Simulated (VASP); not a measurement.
Crystal: B3P.

```
B P
1.0
     3.87892    0.00000    0.00000
    -1.93946    3.35925    0.00000
     0.00000    0.00000    3.75863
B P
3 1
Cartesian
  3.0776 0.4626 1.8793
  1.9395 2.4340 1.8793
  0.8013 0.4626 1.8793
  0.0000 2.2395 1.8793
```

The cell was generated, and may not be a known phase.

- Program: VASP 6.6.1
- Task: relaxation of cell and atoms
- Functional: PBE
- Potentials or basis: VASP PAW PBE potentials, release 64 (B_h, P)
- Cutoff: 1230 eV
- k mesh: 6 × 6 × 4
- Occupations: gaussian, width 0.1 eV
- Spin: no spin polarisation

At the start: pressure 12.1 GPa; volume 12.24 Å³/atom.

Q: Where does the relaxation end?

A: Over 4 steps the energy falls by 46.2 meV/atom and the volume is 12.87 Å³/atom (+5.1 %); space group P-6m2 (No. 187, to 0.1 Å) before and after.

Step by step:
```
step  energy change (eV)  largest force (eV/Å)  pressure (GPa)  volume (Å³)
   1              0.0000                1.3833           12.06        48.98
   2              0.1528                1.0244          -11.90        55.73
   3             -0.1843                0.0375           -0.53        51.61
   4             -0.1847                0.0035           -0.11        51.50
```

Final structure:
```xyz
4
Lattice="3.9767 0.0000 0.0000 -1.9883 3.4439 0.0000 0.0000 0.0000 3.7601" Properties=species:S:1:pos:R:3 pbc="T T T"
B     3.1304    0.4886    1.8801
B     1.9884    2.4667    1.8801
B     0.8463    0.4886    1.8801
P     0.0000    2.2959    1.8801
```

Caveat: the k points lie up to 0.42 Å⁻¹ apart in the final cell, too coarse for converged energies and pressures of a metal; this functional lacks dispersion, which binds layers or chains, so the pressure and a relaxed spacing across them are unreliable.

Timing: the PBE cell relaxation behind this (4 atoms in its input) took 3.2 min of wall time on one MPI rank of AMD EPYC 7R43 (Zen 3). Command: `mpirun -np 1 vasp_std > vasp.out`. The host was shared, so the time is rough.
